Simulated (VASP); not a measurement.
# InAs (F-43m) in VASP: single point with PBEsol

Aim: the single point of InAs with PBEsol.

All numbers are computed with VASP 6.6.1; they aren't measurements. Logs are shortened: lines on timing, memory, paths and dates and some standing lists are left out, and cuts for length are marked.

## Step 1: The cell of the first run

It takes space group F-43m (No. 216, cubic). The conventional cell has a = 6.087 Å, b = 6.087 Å, c = 6.087 Å, α = 90.00°, β = 90.00°, γ = 90.00°. In (site symmetry -43m) has 4 As at 2.64 Å within 3.5 Å. As (site symmetry -43m) has 4 In at 2.64 Å within 3.5 Å.

## Step 2: Single point, PBEsol

The input, POSCAR:

```
InAs
1.0
    0.0000000000      3.0437484606      3.0437484606
    3.0437484606      0.0000000000      3.0437484606
    3.0437484606      3.0437484606      0.0000000000
In As
1 1
Direct
    0.0000000000      0.0000000000      0.0000000000
    0.2500000000      0.2500000000      0.2500000000
```

The input, INCAR.step1:

```
PREC = Accurate ; ENCUT = 400
EDIFF = 1E-6 ; ISMEAR = 0
SIGMA = 0.1 ; LREAL = F
LASPH = T ; NELM = 120
ALGO = Normal ; ISIF = 2
LWAVE = F ; LCHARG = T
GGA = PS ; NBANDS = 16
GGA_COMPAT = F ; NEDOS = 2001
LORBIT = 11
```

The input, KPOINTS.step1:

```
regular mesh
0
Gamma
  12 12 12
```

The input, INCAR.step2:

```
PREC = Accurate ; ENCUT = 400
EDIFF = 1E-6 ; ISMEAR = -5
SIGMA = 0.1 ; LREAL = F
LASPH = T ; NELM = 120
ALGO = Normal ; ISIF = 2
LWAVE = F ; LCHARG = F
GGA = PS ; LORBIT = 11
NEDOS = 1001 ; ICHARG = 11
GGA_COMPAT = F
```

The input, KPOINTS.step2:

```
regular mesh
0
Gamma
  18 18 18
```

Potentials or basis: VASP PAW PBE potentials, release 64 (In_d, As).

Command:

```sh
> cat potpaw_PBE.64/In_d/POTCAR potpaw_PBE.64/As/POTCAR > POTCAR
> cp INCAR.step1 INCAR
> cp KPOINTS.step1 KPOINTS
> mpirun -np 1 vasp_std > vasp.out
> cp INCAR.step2 INCAR
> cp KPOINTS.step2 KPOINTS
> mpirun -np 1 vasp_std > vasp.out
```

OUTCAR:

```text
PREC = Accurate
   ENCUT = 400
   EDIFF = 1E-6
   ISMEAR = -5
   LREAL = F
   LASPH = T
   NELM = 120
   ISIF = 2
   GGA = PS
   LORBIT = 11
   ICHARG = 11

 ion  position               nearest neighbor table
   1  0.000  0.000  0.000-   2 2.64   2 2.64   2 2.64   2 2.64
   2  0.250  0.250  0.250-   1 2.64   1 2.64   1 2.64   1 2.64

  LATTYP: Found a face centered cubic cell.
 ALAT       =     6.0874969212

  Lattice vectors:

 A1 = (   0.0000000000,   3.0437484606,   3.0437484606)
 A2 = (   3.0437484606,   0.0000000000,   3.0437484606)
 A3 = (   3.0437484606,   3.0437484606,   0.0000000000)

Analysis of symmetry for initial positions (statically):
=====================================================================
 Subroutine PRICEL returns:
 Original cell was already a primitive cell.

 Routine SETGRP: Setting up the symmetry group for a
 face centered cubic supercell.

 Subroutine GETGRP returns: Found 24 space group operations
 (whereof 24 operations were pure point group operations)
 out of a pool of 48 trial point group operations.

The static configuration has the point symmetry T_d .

Analysis of symmetry for dynamics (positions and initial velocities):
=====================================================================
 Subroutine PRICEL returns:
 Original cell was already a primitive cell.

 Routine SETGRP: Setting up the symmetry group for a
 face centered cubic supercell.

 Subroutine GETGRP returns: Found 24 space group operations
 (whereof 24 operations were pure point group operations)
 out of a pool of 48 trial point group operations.

The dynamic configuration has the point symmetry T_d .

 Subroutine INISYM returns: Found 24 space group operations
 (whereof 24 operations are pure point group operations),
 and found     1 'primitive' translations

----------------------------------------------------------------------------------------

                                     Primitive cell

  volume of cell :      56.3970

  direct lattice vectors                    reciprocal lattice vectors
     0.000000000  3.043748461  3.043748461    -0.164271130  0.164271130  0.164271130
     3.043748461  0.000000000  3.043748461     0.164271130 -0.164271130  0.164271130
     3.043748461  3.043748461  0.000000000     0.164271130  0.164271130 -0.164271130

  length of vectors
[... 99 lines left out ...]
   ISMEAR =    -5;   SIGMA  =   0.10  broadening in eV -4-tet -1-fermi 0-gaus
   EFERMI_NEDOS =   21; number of points for ismear=-14 and -15
   IALGO  =     38    algorithm
   IMIX   =      4    mixing-type and parameters
     AMIX     =   0.40;   BMIX     =  1.00
     AMIX_MAG =   1.60;   BMIX_MAG =  1.00
  volume/ion in A,a.u.               =      28.20       190.29
  Fermi-wavevector in a.u.,A,eV,Ry     =   1.118786  2.114198 17.030160  1.251681
  Thomas-Fermi vector in A             =   2.255420
   LORBIT       =     11    0 simple, 1 ext, 2 COOP (PROOUT), +10 PAW based schemes
   GGA     = PS    functional components
   LHFCALC =     F    Hartree Fock is set to
   AEXX    =    0.0000 exact exchange contribution
   IVDW    =     0    specifies the selected vdW correction
   LEPSILON=     F    determine dielectric tensor
   LRPA    =     F    only Hartree local field effects (RPA)
 non-spin polarized calculation
 Fermi weights with tetrahedron method with Bloechl corrections
  energy-cutoff  :      400.00
  volume of cell :       56.40
 maximum number of plane-waves:      1038

 number of electron      18.0000010 magnetization

 Free energy of the ion-electron system (eV)
  ---------------------------------------------------
  ext. energy  EPLUGINS =         0.00000000
  ---------------------------------------------------
  free energy    TOTEN  =        -8.49046944 eV

  energy without entropy =       -8.49046944  energy(sigma->0) =       -8.49046944

 E-fermi :   4.1735     XC(G=0):  -9.1972

 val. band max:        4.1724166308   @ k =   0.0000   0.0000   0.0000
 cond. band min:       4.1724170210   @ k =   0.0000   0.0000   0.0000
 fundamental gap:      0.0000003903
 Fermi energy:         4.1735263415

 k-point     1 :       0.0000    0.0000    0.0000
  band No.  band energies     occupation
      1     -10.1195      2.00000
      2     -10.1195      2.00000
      3     -10.1195      2.00000
      4      -9.9977      2.00000
      5      -9.9977      2.00000
      6      -7.5898      2.00000
      7       3.7888      2.00000
      8       4.1724      2.00000
      9       4.1724      2.00000
     10       4.1724      0.00001
     11       8.0199      0.00000
     12       8.0199      0.00000
     13       8.0199      0.00000
[... 354 lines left out ...]
  band No.  band energies     occupation
      1     -10.1814      2.00000
      2     -10.1032      2.00000
      3     -10.1002      2.00000
      4      -9.9992      2.00000
      5      -9.9949      2.00000
      6      -7.0169      2.00000
      7       0.5713      2.00000
      8       3.2800      2.00000
      9       3.7410      2.00000
     10       5.5437      0.00000
     11       8.6026      0.00000
     12       8.6131      0.00000
     13       9.2356      0.00000

 [... further k-points ...]

------------------------ aborting loop because EDIFF is reached ----------------------------------------

  FORCE on cell =-STRESS in cart. coord.  units (eV):
  Direction    XX          YY          ZZ          XY          YZ          ZX
  --------------------------------------------------------------------------------------
  -------------------------------------------------------------------------------------
  Total        0.0158262      0.0158262      0.0158262     -0.0000000     -0.0000000      0.0000000
  in kB        0.4496046      0.4496046      0.4496046     -0.0000000     -0.0000000      0.0000000
  external PRESSURE =       0.4496046 kB  Pullay stress =       0.0000000 kB

 VOLUME and BASIS-vectors are now :
 -----------------------------------------------------------------------------
  energy-cutoff  :      400.00
  volume of cell :       56.40
      direct lattice vectors                 reciprocal lattice vectors
     0.000000000  3.043748461  3.043748461    -0.164271130  0.164271130  0.164271130
     3.043748461  0.000000000  3.043748461     0.164271130 -0.164271130  0.164271130
     3.043748461  3.043748461  0.000000000     0.164271130  0.164271130 -0.164271130

 POSITION                                       TOTAL-FORCE (eV/Angst)
 -----------------------------------------------------------------------------------
      0.00000      0.00000      0.00000        -0.000000     -0.000000     -0.000000
      1.52187      1.52187      1.52187         0.000000      0.000000      0.000000
 -----------------------------------------------------------------------------------
    total drift:                               -0.000000     -0.000000      0.000000

  FREE ENERGIE OF THE ION-ELECTRON SYSTEM (eV)
  ---------------------------------------------------
  free  energy   TOTEN  =        -8.4904694424 eV

  energy  without entropy=       -8.4904694424  energy(sigma->0) =       -8.49046944

 total charge

# of ion       s       p       d       tot
------------------------------------------
    1        0.849   0.718   9.886  11.454
    2        1.225   1.547   0.021   2.794
--------------------------------------------------
tot          2.074   2.266   9.907  14.248
```

OUTCAR.step1:

```text
PREC = Accurate
   ENCUT = 400
   EDIFF = 1E-6
   ISMEAR = 0
   LREAL = F
   LASPH = T
[... 681 lines left out ...]
    total drift:                               -0.000000     -0.000000      0.000000

  FREE ENERGIE OF THE ION-ELECTRON SYSTEM (eV)
  ---------------------------------------------------
  free  energy   TOTEN  =        -8.4903462559 eV

  energy  without entropy=       -8.4901933326  energy(sigma->0) =       -8.49026979

 total charge

# of ion       s       p       d       tot
------------------------------------------
    1        0.849   0.718   9.886  11.454
    2        1.225   1.548   0.021   2.794
--------------------------------------------------
tot          2.074   2.266   9.907  14.248
```

OSZICAR.step1:

```text
N       E                     dE             d eps       ncg     rms          rms(c)
DAV:   1     0.102741366430E+03    0.10274E+03   -0.71337E+03  2320   0.990E+02
DAV:   2    -0.189654638929E+01   -0.10464E+03   -0.10042E+03  2576   0.265E+02
DAV:   3    -0.860799830037E+01   -0.67115E+01   -0.66866E+01  3032   0.697E+01
DAV:   4    -0.877332589210E+01   -0.16533E+00   -0.16530E+00  2928   0.121E+01
DAV:   5    -0.878078315071E+01   -0.74573E-02   -0.74572E-02  3368   0.214E+00    0.431E+00
DAV:   6    -0.852203201627E+01    0.25875E+00   -0.38062E-01  3624   0.111E+01    0.237E+00
DAV:   7    -0.849152687900E+01    0.30505E-01   -0.10231E-01  3232   0.312E+00    0.679E-01
DAV:   8    -0.849001740492E+01    0.15095E-02   -0.12317E-02  2928   0.124E+00    0.189E-01
DAV:   9    -0.849025887187E+01   -0.24147E-03   -0.84741E-04  2880   0.252E-01    0.105E-01
DAV:  10    -0.849032751663E+01   -0.68645E-04   -0.11762E-04  3528   0.152E-01    0.628E-02
DAV:  11    -0.849034645637E+01   -0.18940E-04   -0.46757E-05  2680   0.923E-02    0.417E-02
DAV:  12    -0.849034625594E+01    0.20043E-06   -0.42773E-06  2576   0.204E-02
   1 F= -.84903463E+01 E0= -.84902698E+01  d E =-.152923E-03
```

It took 98 s on 1 thread of Intel Xeon 8481C, shared host; peak memory 0.23 GiB.

What came out:

| Property | Result |
| --- | --- |
| Valence electrons inside the program's atomic spheres | In 11.45; As 2.79 |

Caveat: the PAW data sets were made with another functional, which shifts forces and pressure a little; spin-orbit coupling is left out, which moves the levels of the heavy elements.
